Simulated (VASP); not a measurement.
# Ni (Fm-3m) in VASP: a series of runs

Ni is run at these levels: PBE; tasks: single point.

All numbers are computed with VASP 6.6.1; they aren't measurements. Logs are shortened: lines on timing, memory, paths and dates and some standing lists are left out, and cuts for length are marked.

## Step 1: The cell of the first run

It takes space group Fm-3m (No. 225, cubic). The conventional cell has a = 3.533 Å, b = 3.533 Å, c = 3.533 Å, α = 90.00°, β = 90.00°, γ = 90.00°. Within 3.3 Å of Ni (site symmetry m-3m) lie 12 Ni at 2.50 Å.

## Step 2: Single point, PBE, collinear spin, antiferromagnetic start

INCAR reads:

```
PREC = Accurate ; ENCUT = 520
EDIFF = 1E-7 ; ISMEAR = -1
SIGMA = 0.05 ; LREAL = F
LASPH = T ; NELM = 150
ALGO = Normal ; ISIF = 2
LWAVE = F ; LCHARG = F
ISPIN = 2 ; MAGMOM = 2 -2
LORBIT = 11 ; LMAXMIX = 4
GGA = PE ; NBANDS = 21
ISYM = 0
```

KPOINTS reads:

```
regular mesh
0
Gamma
  8 14 12
```

POSCAR reads:

```
Ni
1.0
   -1.7666800000     -3.5333600000     -1.7666800000
   -1.7666800000      0.0000000000     -1.7666800000
    1.7666800000      0.0000000000     -1.7666800000
Ni
2
Direct
    0.0000000000      0.0000000000      0.0000000000
    0.5000000000      0.0000000000      0.5000000000
```

Potentials or basis: VASP PAW PBE potentials, release 64 (Ni).

Run with:

```bash
> cat potpaw_PBE.64/Ni/POTCAR > POTCAR
> mpirun -np 1 vasp_std > vasp.out
```

OUTCAR:

```text
PREC = Accurate
   ENCUT = 520
   EDIFF = 1E-7
   ISMEAR = -1
   LREAL = F
   LASPH = T
   NELM = 150
   ISIF = 2
   ISPIN = 2
   LORBIT = 11
   GGA = PE
   ISYM = 0

 ion  position               nearest neighbor table
   1  0.000  0.000  0.000-   2 2.50   2 2.50   2 2.50   2 2.50   2 2.50   2 2.50   2 2.50   2 2.50

   2  0.500  0.000  0.500-   1 2.50   1 2.50   1 2.50   1 2.50   1 2.50   1 2.50   1 2.50   1 2.50

IMPORTANT INFORMATION: All symmetrisations will be switched off!
NOSYMM: (Re-)initialisation of all symmetry stuff for point group C_1.

----------------------------------------------------------------------------------------

                                     Primitive cell

  volume of cell :      22.0564

  direct lattice vectors                    reciprocal lattice vectors
    -1.766680000 -3.533360000 -1.766680000     0.000000000 -0.283016732  0.000000000
    -1.766680000  0.000000000 -1.766680000    -0.283016732  0.283016732 -0.283016732
     1.766680000  0.000000000 -1.766680000     0.283016732  0.000000000 -0.283016732

  length of vectors
     4.327464539  2.498462816  2.498462816     0.283016732  0.490199359  0.400246101

  position of ions in fractional coordinates (direct lattice)
     0.000000000  0.000000000  0.000000000
     0.500000000  0.000000000  0.500000000

  ion indices of the primitive-cell ions
   primitive index   ion index
                 1           1
                 2           2

----------------------------------------------------------------------------------------

 KPOINTS: regular mesh

Automatic generation of k-mesh.
 Grid dimensions read from file:
 generate k-points for:    8   14   12

 Generating k-lattice:

  Cartesian coordinates                     Fractional coordinates (reciprocal lattice)
     0.000000000 -0.035377091  0.000000000     0.125000000  0.000000000  0.000000000
    -0.020215481  0.020215481 -0.020215481     0.000000000  0.071428571  0.000000000
     0.023584728  0.000000000 -0.023584728     0.000000000  0.000000000  0.083333333

  Length of vectors
     0.035377091  0.035014240  0.033353842

  Shift w.r.t. Gamma in fractional coordinates (k-lattice)
     0.000000000  0.000000000  0.000000000

 -----------------------------------------------------------------------------
|                                                                             |
|           W    W    AA    RRRRR   N    N  II  N    N   GGGG   !!!           |
|           W    W   A  A   R    R  NN   N  II  NN   N  G    G  !!!           |
|           W    W  A    A  R    R  N N  N  II  N N  N  G       !!!           |
|           W WW W  AAAAAA  RRRRR   N  N N  II  N  N N  G  GGG   !            |
|           WW  WW  A    A  R   R   N   NN  II  N   NN  G    G                |
|           W    W  A    A  R    R  N    N  II  N    N   GGGG   !!!           |
|                                                                             |
|     Your reciprocal lattice and k-lattice belong to different lattice       |
|     classes:                                                                |
|                                                                             |
|        The reciprocal lattice is simple tetragonal,                         |
|        whereas your k-lattice is simple monoclinic.                         |
|                                                                             |
|     Results are often still useful ...                                      |
|                                                                             |
 -----------------------------------------------------------------------------

 WARNING: IBZKPT: internal override: KBLOWUP is changed to .FALSE.
      ... skipping the blow-up phase ...

 Subroutine IBZKPT returns following result:
 ===========================================

 Found    676 irreducible k-points:

 Following reciprocal coordinates:
            Coordinates               Weight
  0.000000  0.000000  0.000000      1.000000
  0.125000  0.000000  0.000000      2.000000
  0.250000  0.000000  0.000000      2.000000
  0.375000  0.000000  0.000000      2.000000
  0.500000  0.000000  0.000000      1.000000
  0.000000  0.071429  0.000000      2.000000
[... 16 lines left out ...]
  0.125000  0.214286  0.000000      2.000000
  0.250000  0.214286  0.000000      2.000000
 [... further k-points ...]
   k-points           NKPTS =    676   k-points in BZ     NKDIM =    676   number of bands    NBANDS=     21
   number of dos      NEDOS =    301   number of ions     NIONS =      2
   total plane-waves  NPLWV =  12800
   dimension x,y,z NGX =    32 NGY =   20 NGZ =   20
   dimension x,y,z NGXF=    64 NGYF=   40 NGZF=   40
   ions per type =               2
   NGX,Y,Z   is equivalent  to a cutoff of  12.29, 13.31, 13.31 a.u.
   NGXF,Y,Z  is equivalent  to a cutoff of  24.59, 26.62, 26.62 a.u.
 SYSTEM =  unknown system
   PREC   = accura    normal or accurate (medium, high low for compatibility)
   ISTART =      0    job   : 0-new  1-cont  2-samecut
   ICHARG =      2    charge: 1-file 2-atom 10-const
   ISPIN  =      2    spin polarized calculation?
   LNONCOLLINEAR =      F non collinear calculations
   LSORBIT =      F    spin-orbit coupling
   LASPH  =      T    aspherical Exc in radial PAW
   ENCUT  =  520.0 eV  38.22 Ry    6.18 a.u.   8.05  4.65  4.65*2*pi/ulx,y,z
   NELM   =    150;   NELMIN=  2; NELMDL= -5     # of ELM steps
   EDIFF  = 0.1E-06   stopping-criterion for ELM
   LREAL  =      F    real-space projection
   EDIFFG = 0.1E-05   stopping-criterion for IOM
   NSW    =      0    number of steps for IOM
   IBRION =     -1    ionic relax: 0-MD 1-quasi-New 2-CG
   NFREE  =      0    steps in history (QN), initial steepest desc. (CG)
   ISIF   =      2    stress and relaxation
   ISYM   =      0    0-nonsym 1-usesym 2-fastsym
   POTIM  = 0.5000    time-step for ionic-motion
   TEBEG  =    0.0;   TEEND  =   0.0 temperature during run
   PSTRESS=    0.0 pullay stress
   NELECT =      20.0000    total number of electrons
   NUPDOWN=      -1.0000    fix difference up-down
   EMIN   =  10.00;   EMAX   =-10.00  energy-range for DOS
   EFERMI =   0.00;   METHOD = LEGACY
   ISMEAR =    -1;   SIGMA  =   0.05  broadening in eV -4-tet -1-fermi 0-gaus
   EFERMI_NEDOS =   21; number of points for ismear=-14 and -15
   IALGO  =     38    algorithm
   IMIX   =      4    mixing-type and parameters
     AMIX     =   0.40;   BMIX     =  1.00
     AMIX_MAG =   1.60;   BMIX_MAG =  1.00
  volume/ion in A,a.u.               =      11.03        74.42
  Fermi-wavevector in a.u.,A,eV,Ry     =   1.584554  2.994372 34.161646  2.510810
  Thomas-Fermi vector in A             =   2.684154
   LORBIT       =     11    0 simple, 1 ext, 2 COOP (PROOUT), +10 PAW based schemes
   GGA     = PE    functional components
   LHFCALC =     F    Hartree Fock is set to
   AEXX    =    0.0000 exact exchange contribution
   IVDW    =     0    specifies the selected vdW correction
   LEPSILON=     F    determine dielectric tensor
   LRPA    =     F    only Hartree local field effects (RPA)
 spin polarized calculation
  energy-cutoff  :      520.00
  volume of cell :       22.06
 maximum number of plane-waves:       613
   NGX = 17   NGY =  9   NGZ =  9

 number of electron      19.9999988 magnetization       0.0000161

 number of electron      19.9999988 magnetization      -0.0000130

 Free energy of the ion-electron system (eV)
  ---------------------------------------------------
  ext. energy  EPLUGINS =         0.00000000
  ---------------------------------------------------
  free energy    TOTEN  =       -10.85317019 eV

  energy without entropy =      -10.79643512  energy(sigma->0) =      -10.82480266

 E-fermi :   8.9934     XC(G=0): -13.1742

 val. band max:        8.9928566339   @ k =   0.3750   0.3571   0.0000
 cond. band min:       8.9946524723   @ k =   0.5000   0.0000   0.5000
 fundamental gap:      0.0017958384
 Fermi energy:         8.9934208057

 spin component 1

 k-point     1 :       0.0000    0.0000    0.0000
  band No.  band energies     occupation
      1       0.2517      1.00000
      2       4.8071      1.00000
      3       5.3832      1.00000
      4       7.1815      1.00000
      5       7.1825      1.00000
      6       7.1899      1.00000
[... 13 lines left out ...]
     20      36.5409      0.00000
     21      36.5417      0.00000

 k-point     2 :       0.1250    0.0000    0.0000
  band No.  band energies     occupation
      1       0.4535      1.00000
      2       4.8075      1.00000
      3       5.4457      1.00000
      4       7.1161      1.00000
      5       7.2381      1.00000
      6       7.2390      1.00000
[... 13 lines left out ...]
     20      35.0393      0.00000
     21      35.6111      0.00000

 k-point     3 :       0.2500    0.0000    0.0000
  band No.  band energies     occupation
      1       1.0460      1.00000
      2       4.7082      1.00000
      3       5.6254      1.00000
      4       6.9093      1.00000
      5       7.4049      1.00000
      6       7.4058      1.00000
[... 13 lines left out ...]
     20      32.7055      0.00000
     21      33.8437      0.00000
[... 457 lines left out ...]
 k-point    23 :       0.1250    0.2143    0.0000
  band No.  band energies     occupation
      1       1.4986      1.00000
      2       5.3644      1.00000
      3       5.7474      1.00000
      4       6.8793      1.00000
      5       7.3917      1.00000
      6       7.4080      1.00000
[... 13 lines left out ...]
     20      37.0902      0.00000
     21      38.9363      0.00000

 k-point    24 :       0.2500    0.2143    0.0000
  band No.  band energies     occupation
      1       1.4196      1.00000
      2       5.3587      1.00000
      3       5.7261      1.00000
      4       6.8805      1.00000
      5       7.3927      1.00000
      6       7.4172      1.00000
[... 13 lines left out ...]
     20      37.8865      0.00000
     21      38.3641      0.00000

 [... further k-points ...]

 spin component 2

 k-point     1 :       0.0000    0.0000    0.0000
  band No.  band energies     occupation
      1       0.2517      1.00000
      2       4.8071      1.00000
      3       5.3832      1.00000
      4       7.1815      1.00000
      5       7.1824      1.00000
      6       7.1899      1.00000
[... 13 lines left out ...]
     20      36.5409      0.00000
     21      36.5417      0.00000

 k-point     2 :       0.1250    0.0000    0.0000
  band No.  band energies     occupation
      1       0.4535      1.00000
      2       4.8075      1.00000
      3       5.4457      1.00000
      4       7.1161      1.00000
      5       7.2381      1.00000
      6       7.2390      1.00000
[... 13 lines left out ...]
     20      35.0393      0.00000
     21      35.6111      0.00000

 k-point     3 :       0.2500    0.0000    0.0000
  band No.  band energies     occupation
      1       1.0460      1.00000
      2       4.7082      1.00000
      3       5.6254      1.00000
      4       6.9093      1.00000
      5       7.4049      1.00000
      6       7.4058      1.00000
[... 13 lines left out ...]
     20      32.7055      0.00000
     21      33.8437      0.00000
[... 457 lines left out ...]
 k-point    23 :       0.1250    0.2143    0.0000
  band No.  band energies     occupation
      1       1.4986      1.00000
      2       5.3644      1.00000
      3       5.7474      1.00000
      4       6.8793      1.00000
      5       7.3917      1.00000
      6       7.4080      1.00000
[... 13 lines left out ...]
     20      37.0902      0.00000
     21      38.9363      0.00000

 k-point    24 :       0.2500    0.2143    0.0000
  band No.  band energies     occupation
      1       1.4196      1.00000
      2       5.3587      1.00000
      3       5.7261      1.00000
      4       6.8805      1.00000
      5       7.3927      1.00000
      6       7.4172      1.00000
[... 13 lines left out ...]
     20      37.8866      0.00000
     21      38.3641      0.00000

 [... further k-points ...]
[... 5 lines left out ...]
  --------------------------------------------------------------------------------------
  -------------------------------------------------------------------------------------
  Total       -0.4611753     -0.4823407     -0.4611755     -0.0009877     -0.0009880      0.0145466
  in kB      -33.4998569    -35.0373187    -33.4998691     -0.0717442     -0.0717654      1.0566669
  external PRESSURE =     -34.0123482 kB  Pullay stress =       0.0000000 kB

 VOLUME and BASIS-vectors are now :
 -----------------------------------------------------------------------------
  energy-cutoff  :      520.00
  volume of cell :       22.06
      direct lattice vectors                 reciprocal lattice vectors
    -1.766680000 -3.533360000 -1.766680000     0.000000000 -0.283016732  0.000000000
    -1.766680000  0.000000000 -1.766680000    -0.283016732  0.283016732 -0.283016732
     1.766680000  0.000000000 -1.766680000     0.283016732  0.000000000 -0.283016732

 POSITION                                       TOTAL-FORCE (eV/Angst)
 -----------------------------------------------------------------------------------
      0.00000      0.00000      0.00000         0.000000      0.000000      0.000000
      0.00000     -1.76668     -1.76668        -0.000000     -0.000000     -0.000000
 -----------------------------------------------------------------------------------
    total drift:                                0.000000      0.000000      0.000000

  FREE ENERGIE OF THE ION-ELECTRON SYSTEM (eV)
  ---------------------------------------------------
  free  energy   TOTEN  =       -10.8531701933 eV

  energy  without entropy=      -10.7964351168  energy(sigma->0) =      -10.82480266

 total charge

# of ion       s       p       d       tot
------------------------------------------
    1        0.488   0.481   8.319   9.288
    2        0.488   0.481   8.319   9.288
--------------------------------------------------
tot          0.976   0.962  16.638  18.577

 magnetization (x)

# of ion       s       p       d       tot
------------------------------------------
    1        0.000   0.001   0.111   0.112
    2       -0.000  -0.001  -0.111  -0.112
--------------------------------------------------
tot          0.000   0.000  -0.000  -0.000
```

Wall time 20 min (1 thread of Intel Xeon 8259CL, shared host); peak memory 0.5 GiB.

What came out:

```
Free energy                                           : -10.8532 eV
Pressure                                              : -3.4 GPa
Band gap on the k mesh                                : zero (filled and empty bands overlap)
Net moment                                            : 0.00 μB per cell
Site moments                                          : Ni +0.11, -0.11 μB
Valence electrons inside the program's atomic spheres : Ni 9.29
```

Caveat: the cell stands under tension.

[end of part 1 of 2]
